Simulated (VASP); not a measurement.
## YN: single point with BLYP+D3(BJ)

Crystal: YN.

```
Y N
1.0
     0.00000    2.62287    2.62287
     2.62287    0.00000    2.62287
     2.62287    2.62287    0.00000
Y N
1 1
Direct
  0.00000 0.00000 0.00000
  0.25000 0.25000 0.25000
```

```
Program             : VASP 6.6.1
Task                : single point
Functional          : BLYP
Dispersion          : D3(BJ)
Potentials or basis : VASP PAW PBE potentials, release 64 (Y_sv, N)
Cutoff              : 600 eV
k mesh              : 9 × 9 × 9
Occupations         : fermi-dirac, width 0.05 eV
Spin                : no spin polarisation
```

```
Pressure                   : -0.1 GPa
Band gap on the k mesh     : 2.39 eV (least direct gap 2.46 eV)
Dispersion energy per atom : -0.609 eV
```

Levels at points of the mesh, in eV from the valence-band top:
| k point | band 5 | band 6 | band 7 | band 8 | band 9 | band 10 | band 11 | band 12 |
| --- | --- | --- | --- | --- | --- | --- | --- | --- |
| (0.00, 0.00, 0.00) | -11.77 | -1.53 | -1.53 | -1.53 | 2.39 | 5.48 | 5.48 | 8.65 |

Wall time 39 s on 1 thread of AMD EPYC 7R43 64-Core Processor (Zen 3), with other jobs on the host, peak memory 0.17 GiB.

Caveat: the PAW data sets were made with another functional, which shifts forces and pressure a little; an odd mesh through Γ misses points on the zone boundary, where band edges can lie.
